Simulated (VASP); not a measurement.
A run of VASP 6.6.1:

The input INCAR:

```
SYSTEM = Al
  PREC = Accurate
  ENCUT = 520
  EDIFF = 1E-7
  ISMEAR = -1
  SIGMA = 0.1
  LREAL = .FALSE.
  LASPH = .TRUE.
  NELM = 60
  ALGO = Normal
  ISIF = 2
  LWAVE = .FALSE.
  LCHARG = .TRUE.
  LDIPOL = .TRUE.
  IDIPOL = 3
  DIPOL = 0.5 0.5 0.500
  GGA = PS
  LELF = .TRUE.
  LVHAR = .TRUE.
  LVACPOTAV = .TRUE.
  NBANDS = 16
```

File KPOINTS:

```
Automatic mesh
0
G
  15 15 1
  0 0 0
```

File POSCAR:

```
Al
1.0
    2.8395982910      0.0000000000      0.0000000000
   -1.4197991455      2.4591642566      0.0000000000
    0.0000000000      0.0000000000     25.2741000000
Al
5
Direct
    0.8333333333      0.1666666667      0.3142881639
    0.1666666667      0.8333333333      0.4074033804
    0.5000000000      0.5000000000      0.5000000114
    0.8333333333      0.1666666667      0.5925965672
    0.1666666667      0.8333333333      0.6857118771
```

Potentials or basis: VASP PAW PBE potentials, release 64 (Al).

The run is started by

```console
$ cat potpaw_PBE.64/Al/POTCAR > POTCAR
$ mpirun -np 1 vasp_std > vasp.out
```

Hardware: 1 thread of AMD EPYC 7R43 64-Core Processor (Zen 3), with other jobs on the host.

Task: Estimate the wall time of this run.

Result: It took 2.8 min on 1 thread of AMD EPYC 7R43 64-Core Processor (Zen 3) (shared host), peak memory 0.27 GiB. Counts: scf iterations 23, k points 27.
